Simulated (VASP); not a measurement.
## ZnTe4Ru2: relaxation of cell and atoms with PBE

Crystal: ZnTe4Ru2.

```xyz
7
Lattice="0.0000 5.9608 0.0000 5.9608 0.0000 0.0000 2.9804 2.9804 -5.9589" Properties=species:S:1:pos:R:3 pbc="T T T"
Ru    2.9804    2.9804    0.0000
Ru    2.9804    5.9608   -2.9794
Zn    0.0000    0.0000    0.0000
Te    4.4706    4.4706   -4.4692
Te    1.4902    4.4706   -1.4897
Te    7.4510    7.4510   -4.4692
Te    4.4706    1.4902   -1.4897
```

```json
{
 "Program": "VASP 6.6.1",
 "Task": "relaxation of cell and atoms",
 "Functional": "PBE",
 "Potentials or basis": "VASP PAW PBE potentials, release 64 (Ru_pv, Zn, Te)",
 "Cutoff": "600 eV",
 "k mesh": "4 × 4 × 4",
 "Occupations": "gaussian, width 0.1329 eV",
 "Spin": "no spin polarisation",
 "Dipole correction": "no",
 "Further INCAR settings": "ALGO = Normal; EDIFF = 1e-06; IBRION = 2; EDIFFG = -0.01; NSW = 60; ISIF = 3"
}
```

The relaxed volume is 28.74 Å³/atom and the relaxed cell is a = 5.955 Å, b = 5.955 Å, c = 7.066 Å, α = 65.08°, β = 65.08°, γ = 90.00°. The space group after relaxing (to 0.1 Å) is I-4 (No. 82). The energy gained by relaxing is 43.7 meV/atom, the ionic steps are 28 and the pressure after relaxing is 0.0 GPa. The largest force after relaxing is 0.003 eV/Å. The band gap on the k mesh is zero (bands 32 and 33 overlap by 0.77 eV).

Forces in eV/Å, atoms in the order of the input:
```
Ru   0.000  0.000  0.000
Ru   0.000  0.000  0.000
Zn   0.000  0.000  0.000
Te   0.000  0.003 -0.001
Te   0.003  0.000  0.001
Te   0.000 -0.003 -0.001
Te  -0.003  0.000  0.001
```

Step by step:
```tsv
step	energy change (eV)	largest force (eV/Å)	pressure (GPa)	volume (Å³)
1	0.0000	1.0129	-0.96	211.73
2	-0.1507	0.5735	0.95	206.23
3	-0.1637	0.4880	1.84	204.06
4	-0.2501	0.1972	0.14	209.75
5	-0.2547	0.1298	-0.30	211.50
6	-0.2547	0.1247	-0.36	211.65
7	-0.2621	0.1549	-0.14	210.44
8	-0.2700	0.2809	0.54	207.19
9	-0.2734	0.2682	0.45	207.11
10	-0.2817	0.2314	0.21	206.86
11	-0.2885	0.1791	-0.28	206.34
12	-0.2920	0.1665	-0.24	205.64
13	-0.2997	0.1309	-0.02	203.57
14	-0.3020	0.0897	0.44	199.44
15	-0.3033	0.0975	0.28	200.96
16	-0.3045	0.0463	-0.19	201.57
17	-0.3047	0.0446	-0.06	201.39
18	-0.3052	0.0273	-0.03	201.16
19	-0.3054	0.0158	0.04	200.77
20	-0.3057	0.0160	0.00	200.91
21	-0.3057	0.0276	-0.06	201.06
22	-0.3059	0.0207	0.00	200.94
23	-0.3060	0.0181	0.03	200.87
24	-0.3060	0.0178	0.09	200.74
25	-0.3060	0.0170	0.05	200.82
26	-0.3061	0.0159	0.03	200.96
27	-0.3062	0.0146	-0.02	201.23
28	-0.3062	0.0032	0.03	201.18
```

Final structure:
```
CELL_PARAMETERS angstrom
0.00000 5.95465 0.00000
5.95465 0.00000 0.00000
2.97733 2.97733 -5.67384
ATOMIC_POSITIONS crystal
Ru 0.50000 0.50000 0.00000
Ru 0.75000 0.25000 0.50000
Zn 0.00000 0.00000 0.00000
Te 0.38904 0.41049 0.72567
Te 0.58951 0.11471 0.27433
Te 0.88529 0.86384 0.72567
Te 0.13616 0.61096 0.27433
```

Levels at points of the mesh, in eV from the Fermi level:
```csv
k point,band 30,band 31,band 32,band 33,band 34,band 35
"(0.00, 0.00, 0.00)",-0.94,-0.67,-0.67,-0.50,-0.05,2.33
"(0.50, 0.00, 0.00)",-0.77,-0.57,-0.25,0.32,0.45,0.70
"(0.50, 0.50, 0.00)",-0.67,-0.20,0.27,0.39,1.22,1.31
"(0.00, 0.00, 0.50)",-1.16,-0.96,0.26,0.26,0.73,0.85
```

Run time: 25 min on 1 thread of AMD EPYC 9R45 96-Core Processor (Zen 5) (shared host), peak memory 0.46 GiB.

Caveat: spin-orbit coupling is left out, which moves the levels of the heavy elements.
